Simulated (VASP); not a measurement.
# ErBe (P-6m2) in VASP: notebook

ErBe is run at these levels: PBE; tasks: single point.

All numbers are computed with VASP 6.6.1; they aren't measurements. Logs are shortened: lines on timing, memory, paths and dates and some standing lists are left out, and cuts for length are marked.

## 1. The cell of the first run

It takes space group P-6m2 (No. 187, hexagonal). Conventional cell: a = 3.606 Å, b = 3.606 Å, c = 3.895 Å, α = 90.00°, β = 90.00°, γ = 120.00°. Within 3.9 Å of Er (site symmetry -6m2) lie 6 Be at 2.85 Å and 8 Er at 3.61 to 3.89 Å. Within 3.9 Å of Be (site symmetry -6m2) lie 6 Er at 2.85 Å and 8 Be at 3.61 to 3.89 Å.

The cell was built from a structure type or drawn by symmetry, and may not be a known phase.

## 2. Single point, PBE

INCAR

```
PREC = Accurate
ENCUT = 600
EDIFF = 1E-6
ISMEAR = 0
SIGMA = 0.2
LREAL = F
LASPH = T
NELM = 200
ALGO = Normal
ISIF = 2
LWAVE = F
LCHARG = F
GGA = PE
NBANDS = 12
GGA_COMPAT = F
LMAXMIX = 6
```

KPOINTS

```
Automatic mesh
0
Gamma
  7 7 4
```

POSCAR

```
ErBe
1.0
    3.6061512543      0.0000000000      0.0000000000
   -1.8030756272      3.1230185962      0.0000000000
    0.0000000000      0.0000000000      3.8947754554
Er Be
1 1
Direct
    0.3333333333      0.6666666667      0.5000000000
    0.0000000000      0.0000000000      0.0000000000
```

Potentials or basis: VASP PAW PBE potentials, release 64 (Er_3, Be), 4f in core.

Started as:

```bash
cat potpaw_PBE.64/Er_3/POTCAR potpaw_PBE.64/Be/POTCAR > POTCAR
mpirun -np 1 vasp_std > vasp.out
```

OUTCAR:

```text
PREC = Accurate
   ENCUT = 600
   EDIFF = 1E-6
   ISMEAR = 0
   LREAL = F
   LASPH = T
   NELM = 200
   ISIF = 2
   GGA = PE

 ion  position               nearest neighbor table
   1  0.333  0.667  0.500-   2 2.85   2 2.85   2 2.85   2 2.85   2 2.85   2 2.85
   2  0.000  0.000  0.000-   1 2.85   1 2.85   1 2.85   1 2.85   1 2.85   1 2.85

  LATTYP: Found a hexagonal cell.
 ALAT       =     3.6061512543
 C/A-ratio  =     1.0800366321

  Lattice vectors:

 A1 = (   3.6061512543,   0.0000000000,   0.0000000000)
 A2 = (  -1.8030756272,   3.1230185962,   0.0000000000)
 A3 = (   0.0000000000,   0.0000000000,   3.8947754554)

Analysis of symmetry for initial positions (statically):
=====================================================================
 Subroutine PRICEL returns:
 Original cell was already a primitive cell.

 Routine SETGRP: Setting up the symmetry group for a
 hexagonal supercell.

 Subroutine GETGRP returns: Found 12 space group operations
 (whereof 12 operations were pure point group operations)
 out of a pool of 24 trial point group operations.

The static configuration has the point symmetry D_3h.

Analysis of symmetry for dynamics (positions and initial velocities):
=====================================================================
 Subroutine PRICEL returns:
 Original cell was already a primitive cell.

 Routine SETGRP: Setting up the symmetry group for a
 hexagonal supercell.

 Subroutine GETGRP returns: Found 12 space group operations
 (whereof 12 operations were pure point group operations)
 out of a pool of 24 trial point group operations.

The dynamic configuration has the point symmetry D_3h.

 Subroutine INISYM returns: Found 12 space group operations
 (whereof 12 operations are pure point group operations),
 and found     1 'primitive' translations

----------------------------------------------------------------------------------------

                                     Primitive cell

  volume of cell :      43.8633

  direct lattice vectors                    reciprocal lattice vectors
     3.606151254  0.000000000  0.000000000     0.277303954  0.160101512  0.000000000
    -1.803075627  3.123018596  0.000000000     0.000000000  0.320203024  0.000000000
     0.000000000  0.000000000  3.894775455     0.000000000  0.000000000  0.256754211

  length of vectors
     3.606151254  3.606151254  3.894775455     0.320203024  0.320203024  0.256754211

  position of ions in fractional coordinates (direct lattice)
     0.333333333  0.666666667  0.500000000
     0.000000000  0.000000000  0.000000000

  ion indices of the primitive-cell ions
   primitive index   ion index
                 1           1
                 2           2

----------------------------------------------------------------------------------------

 KPOINTS: Automatic mesh

Automatic generation of k-mesh.
 Grid dimensions read from file:
 generate k-points for:    7    7    4

 Generating k-lattice:

  Cartesian coordinates                     Fractional coordinates (reciprocal lattice)
     0.039614851  0.022871645  0.000000000     0.142857143  0.000000000  0.000000000
     0.000000000  0.045743289  0.000000000     0.000000000  0.142857143  0.000000000
     0.000000000  0.000000000  0.064188553     0.000000000  0.000000000  0.250000000

  Length of vectors
     0.045743289  0.045743289  0.064188553

  Shift w.r.t. Gamma in fractional coordinates (k-lattice)
     0.000000000  0.000000000  0.000000000

 Subroutine IBZKPT returns following result:
 ===========================================

 Found     24 irreducible k-points:

 Following reciprocal coordinates:
            Coordinates               Weight
  0.000000  0.000000  0.000000      1.000000
  0.142857  0.000000  0.000000      6.000000
  0.285714  0.000000  0.000000      6.000000
  0.428571  0.000000  0.000000      6.000000
  0.142857  0.142857  0.000000      6.000000
  0.285714  0.142857  0.000000     12.000000
[... 16 lines left out ...]
  0.428571  0.142857  0.500000      6.000000
  0.285714  0.285714  0.500000      6.000000
   k-points           NKPTS =     24   k-points in BZ     NKDIM =     24   number of bands    NBANDS=     12
   number of dos      NEDOS =    301   number of ions     NIONS =      2
   total plane-waves  NPLWV =  28800
   dimension x,y,z NGX =    30 NGY =   30 NGZ =   32
   dimension x,y,z NGXF=    60 NGYF=   60 NGZF=   64
   ions per type =               1   1
   NGX,Y,Z   is equivalent  to a cutoff of  13.83, 13.83, 13.66 a.u.
   NGXF,Y,Z  is equivalent  to a cutoff of  27.66, 27.66, 27.32 a.u.
 SYSTEM =  unknown system
   PREC   = accura    normal or accurate (medium, high low for compatibility)
   ISTART =      0    job   : 0-new  1-cont  2-samecut
   ICHARG =      2    charge: 1-file 2-atom 10-const
   ISPIN  =      1    spin polarized calculation?
   LNONCOLLINEAR =      F non collinear calculations
   LSORBIT =      F    spin-orbit coupling
   LASPH  =      T    aspherical Exc in radial PAW
   ENCUT  =  600.0 eV  44.10 Ry    6.64 a.u.   7.20  7.20  7.78*2*pi/ulx,y,z
   NELM   =    200;   NELMIN=  2; NELMDL= -5     # of ELM steps
   EDIFF  = 0.1E-05   stopping-criterion for ELM
   LREAL  =      F    real-space projection
   EDIFFG = 0.1E-04   stopping-criterion for IOM
   NSW    =      0    number of steps for IOM
   IBRION =     -1    ionic relax: 0-MD 1-quasi-New 2-CG
   NFREE  =      0    steps in history (QN), initial steepest desc. (CG)
   ISIF   =      2    stress and relaxation
   ISYM   =      2    0-nonsym 1-usesym 2-fastsym
   POTIM  = 0.5000    time-step for ionic-motion
   TEBEG  =    0.0;   TEEND  =   0.0 temperature during run
   PSTRESS=    0.0 pullay stress
   NELECT =      11.0000    total number of electrons
   NUPDOWN=      -1.0000    fix difference up-down
   EMIN   =  10.00;   EMAX   =-10.00  energy-range for DOS
   EFERMI =   0.00;   METHOD = LEGACY
   ISMEAR =     0;   SIGMA  =   0.20  broadening in eV -4-tet -1-fermi 0-gaus
   EFERMI_NEDOS =   21; number of points for ismear=-14 and -15
   IALGO  =     38    algorithm
   IMIX   =      4    mixing-type and parameters
     AMIX     =   0.40;   BMIX     =  1.00
     AMIX_MAG =   1.60;   BMIX_MAG =  1.00
  volume/ion in A,a.u.               =      21.93       148.00
  Fermi-wavevector in a.u.,A,eV,Ry     =   1.032378  1.950912 14.501149  1.065804
  Thomas-Fermi vector in A             =   2.166573
   LORBIT       =      0    0 simple, 1 ext, 2 COOP (PROOUT), +10 PAW based schemes
   GGA     = PE    functional components
   LHFCALC =     F    Hartree Fock is set to
   AEXX    =    0.0000 exact exchange contribution
   IVDW    =     0    specifies the selected vdW correction
   LEPSILON=     F    determine dielectric tensor
   LRPA    =     F    only Hartree local field effects (RPA)
 non-spin polarized calculation
 Gauss-broadening in eV      SIGMA  =   0.20
  energy-cutoff  :      600.00
  volume of cell :       43.86
 maximum number of plane-waves:      1476
 NGX is ok and might be reduce to    30
   NGX = 15   NGY = 15   NGZ = 15

 number of electron      11.0000000 magnetization

 Free energy of the ion-electron system (eV)
  ---------------------------------------------------
  ext. energy  EPLUGINS =         0.00000000
  ---------------------------------------------------
  free energy    TOTEN  =        -7.23936912 eV

  energy without entropy =       -7.19778509  energy(sigma->0) =       -7.21857710

 E-fermi :   2.8421     XC(G=0):  -9.5539

 val. band max:        2.8289680590   @ k =   0.2857   0.2857   0.2500
 cond. band min:       2.9770889842   @ k =   0.2857   0.0000   0.2500
 fundamental gap:      0.1481209252
 Fermi energy:         2.8421336674

 k-point     1 :       0.0000    0.0000    0.0000
  band No.  band energies     occupation
      1     -21.6657      2.00000
      2     -21.5517      2.00000
      3     -21.5517      2.00000
      4      -3.5115      2.00000
      5       2.5256      1.97479
      6       4.2375      0.00000
      7       4.2375      0.00000
      8       5.2026      0.00000
      9       7.5955      0.00000
     10       7.5955      0.00000
     11       9.9856      0.00000
     12       9.9857      0.00000

 k-point     2 :       0.1429    0.0000    0.0000
  band No.  band energies     occupation
      1     -21.6560      2.00000
      2     -21.6219      2.00000
      3     -21.5681      2.00000
      4      -3.1382      2.00000
      5       2.7406      1.52709
      6       3.6247      0.00000
      7       4.5451      0.00000
      8       4.5686      0.00000
      9       7.4374      0.00000
     10       8.4394      0.00000
     11       9.0362      0.00000
     12       9.5484      0.00000

 k-point     3 :       0.2857    0.0000    0.0000
  band No.  band energies     occupation
      1     -21.7758      2.00000
      2     -21.6340      2.00000
      3     -21.6045      2.00000
      4      -2.1360      2.00000
      5       2.2751      1.99994
      6       3.3222      0.00069
      7       3.6754      0.00000
      8       5.3848      0.00000
      9       7.1139      0.00000
     10       7.9012      0.00000
     11       8.9399      0.00000
     12       9.4996      0.00000
[... 286 lines left out ...]
 k-point    23 :       0.4286    0.1429    0.5000
  band No.  band energies     occupation
      1     -21.8748      2.00000
      2     -21.7298      2.00000
      3     -21.6688      2.00000
      4       0.0828      2.00000
      5       1.6198      2.00000
      6       2.0718      2.00000
      7       3.8191      0.00000
      8       4.1090      0.00000
      9       8.1208      0.00000
     10       9.2883      0.00000
     11       9.3607      0.00000
     12      10.7775      0.00000

 k-point    24 :       0.2857    0.2857    0.5000
  band No.  band energies     occupation
      1     -21.8277      2.00000
      2     -21.7358      2.00000
      3     -21.7272      2.00000
      4       0.3560      2.00000
      5       1.5577      2.00000
      6       1.9996      2.00000
      7       3.8549      0.00000
      8       3.9193      0.00000
      9       8.1626      0.00000
     10       8.6163      0.00000
     11       9.8522      0.00000
     12      11.0243      0.00000

------------------------ aborting loop because EDIFF is reached ----------------------------------------

  FORCE on cell =-STRESS in cart. coord.  units (eV):
  Direction    XX          YY          ZZ          XY          YZ          ZX
  --------------------------------------------------------------------------------------
  -------------------------------------------------------------------------------------
  Total        0.1195737      0.1195737     -0.0721207     -0.0000000      0.0000000      0.0000000
  in kB        4.3676238      4.3676238     -2.6343274     -0.0000000      0.0000000      0.0000000
  external PRESSURE =       2.0336400 kB  Pullay stress =       0.0000000 kB

 VOLUME and BASIS-vectors are now :
 -----------------------------------------------------------------------------
  energy-cutoff  :      600.00
  volume of cell :       43.86
      direct lattice vectors                 reciprocal lattice vectors
     3.606151254  0.000000000  0.000000000     0.277303954  0.160101512  0.000000000
    -1.803075627  3.123018596  0.000000000     0.000000000  0.320203024  0.000000000
     0.000000000  0.000000000  3.894775455     0.000000000  0.000000000  0.256754211

 POSITION                                       TOTAL-FORCE (eV/Angst)
 -----------------------------------------------------------------------------------
     -0.00000      2.08201      1.94739         0.000000      0.000000      0.000000
      0.00000      0.00000      0.00000        -0.000000     -0.000000      0.000000
 -----------------------------------------------------------------------------------
    total drift:                                0.000000     -0.000000     -0.000000

  FREE ENERGIE OF THE ION-ELECTRON SYSTEM (eV)
  ---------------------------------------------------
  free  energy   TOTEN  =        -7.2393691151 eV

  energy  without entropy=       -7.1977850887  energy(sigma->0) =       -7.21857710
```

Run time: 29 s. Hardware: 1 thread of AMD EPYC 7R43 (Zen 3), shared host; peak memory 0.14 GiB.

What came out:

* Free energy: -7.2394 eV
* Pressure: 0.2 GPa
* Band gap on the k mesh: zero (an odd number of electrons rules out a gap without spin polarisation)

Stress tensor (GPa, compression positive):
```
 0.44  0.00  0.00
 0.00  0.44  0.00
 0.00  0.00 -0.26
```

Levels at points of the mesh, in eV from the Fermi level:
| k point | band 1 | band 2 | band 3 | band 4 | band 5 | band 6 | band 7 | band 8 | band 9 | band 10 |
| --- | --- | --- | --- | --- | --- | --- | --- | --- | --- | --- |
| (0.00, 0.00, 0.00) | -24.51 | -24.39 | -24.39 | -6.35 | -0.32 | 1.40 | 1.40 | 2.36 | 4.75 | 4.75 |
| (0.00, 0.00, 0.50) | -24.64 | -24.38 | -24.38 | -3.92 | -3.50 | 2.35 | 2.35 | 2.64 | 2.64 | 4.17 |

Caveat: the k points lie up to 0.40 Å⁻¹ apart, too coarse for converged energies and pressures of a metal; spin-orbit coupling is left out, which moves the levels of the heavy elements; the 4f electrons are frozen in the core, so they carry no moment and show no levels.

## 3. Single point, PBE

This run uses another cell than the first one, of 21.34 Å³/atom.

INCAR

```
SYSTEM = ErBe
PREC     = Accurate       ! precision mode
ENCUT    = 600            ! plane-wave cutoff, eV
EDIFF    = 1E-6           ! SCF threshold, eV
ISMEAR   = 0              ! smearing method
SIGMA    = 0.2            ! smearing width, eV
LREAL    = .False.        ! projectors in reciprocal space
LASPH    = .True.         ! aspherical terms in the spheres
NELM     = 200            ! most SCF steps
ALGO     = Normal         ! electronic algorithm
ISIF     = 2              ! what is computed and relaxed
LWAVE    = .False.        ! write WAVECAR
LCHARG   = .False.        ! write CHGCAR
GGA      = PE             ! functional
NBANDS   = 12             ! bands
GGA_COMPAT= .False.      
LMAXMIX  = 6              ! l up to which the mixer works
```

KPOINTS

```
Automatic mesh
0
Gamma
  7 7 4
  0 0 0
```

POSCAR

```
ErBe
1.0
    3.4274502101      0.0000000032      0.0000000000
   -1.7137251078      2.9682589506      0.0000000000
    0.0000000000      0.0000000000      4.1954349517
Er Be
1 1
Direct
    0.6666666667      0.3333333333      0.5000000000
    0.3333333333      0.6666666667      0.0000000000
```

Potentials or basis: VASP PAW PBE potentials, release 64 (Er_3, Be), 4f in core.

Started as:

```bash
cat potpaw_PBE.64/Er_3/POTCAR potpaw_PBE.64/Be/POTCAR > POTCAR
mpirun -np 1 vasp_std > vasp.out
```

Wall time 40 s (1 thread of AMD EPYC 7R43 (Zen 3), shared host); peak memory 0.14 GiB.

Results (log left out):

```yaml
Free_energy: -7.2075 eV
Pressure: 0.4 GPa
Band_gap_on_the_k_mesh: zero (an odd number of electrons rules out a gap without spin polarisation)
```

Stress tensor (GPa, compression positive):
```
 0.63  0.00  0.00
 0.00  0.63  0.00
 0.00  0.00 -0.02
```

Levels at points of the mesh, in eV from the Fermi level:
| k point | band 2 | band 3 | band 4 | band 5 | band 6 | band 7 | band 8 | band 9 |
| --- | --- | --- | --- | --- | --- | --- | --- | --- |
| (0.00, 0.00, 0.00) | -24.12 | -24.12 | -6.39 | -0.77 | 1.46 | 1.95 | 1.95 | 5.11 |
| (0.00, 0.00, 0.50) | -24.12 | -24.12 | -4.20 | -3.91 | 2.51 | 2.51 | 2.88 | 3.64 |

Caveat: the k points lie up to 0.37 Å⁻¹ apart, too coarse for converged energies and pressures of a metal; spin-orbit coupling is left out, which moves the levels of the heavy elements; the 4f electrons are frozen in the core, so they carry no moment and show no levels.
